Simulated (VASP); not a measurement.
Crystal: Co4F.

```
Co F
1.0
     4.01765    0.00000    0.00000
    -2.00882    3.47939    0.00000
     0.00000    0.00000    4.66861
Co F
4 1
Direct
  0.50000 0.00000 0.50000
  0.00000 0.50000 0.50000
  0.50000 0.50000 0.50000
  0.00000 0.00000 0.00000
  0.00000 0.00000 0.50000
```

The cell was generated, and may not be a known phase.

```yaml
Program: VASP 6.6.1
Task: relaxation of cell and atoms
Functional: PBE
Potentials_or_basis: VASP PAW PBE potentials, release 64 (Co, F)
Cutoff: 600 eV
k_mesh: 6 × 6 × 4
Occupations: gaussian, width 0.1 eV
Spin: collinear spin, ferromagnetic start
Starting_moments: "[3.0, 3.0, 3.0, 3.0, 0.0] μB"
```

At the start: pressure 48.7 GPa; volume 13.05 Å³/atom.

How do energy, volume and symmetry change on relaxing?

Over 13 steps the energy falls by 1029.6 meV/atom and the volume is 14.70 Å³/atom (+12.6 %); space group P6/mmm (No. 191, to 0.1 Å) before and after; moment 7.92 μB per cell.

The path:
```csv
step,energy change (eV),largest force (eV/Å),pressure (GPa),volume (Å³)
1,0.0000,0.0000,48.69,65.26
2,-2.2224,0.0000,-14.55,107.22
3,-3.4840,0.0000,-2.59,85.16
4,-4.1954,0.0000,-5.30,88.16
5,-4.1966,0.0000,-4.64,87.46
6,-4.6104,0.0000,-4.10,82.62
7,-4.3775,0.0000,2.47,67.68
8,-5.1097,0.0000,-0.61,74.71
9,-5.1421,0.0000,1.20,72.73
10,-5.1417,0.0000,1.58,72.43
11,-5.1448,0.0000,-0.53,73.81
12,-5.1473,0.0000,0.30,73.24
13,-5.1479,0.0000,0.05,73.50
```

Final structure:
```
Co F
1.0
     4.77523    0.00000    0.00000
    -2.38761    4.13547    0.00000
     0.00000    0.00000    3.72180
Co F
4 1
Direct
  0.50000 0.00000 0.50000
  0.00000 0.50000 0.50000
  0.50000 0.50000 0.50000
  0.00000 0.00000 0.00000
  0.00000 0.00000 0.50000
```

Caveat: a cell axis changed by over 15 % at a fixed basis, so the end point is rough.

Timing: the PBE cell relaxation behind this (5 atoms in its input) took 43 min of wall time on one MPI rank of Intel Xeon Platinum 8488C (Sapphire Rapids). Command: `mpirun -np 1 vasp_std > vasp.out`. The host was shared with other jobs.
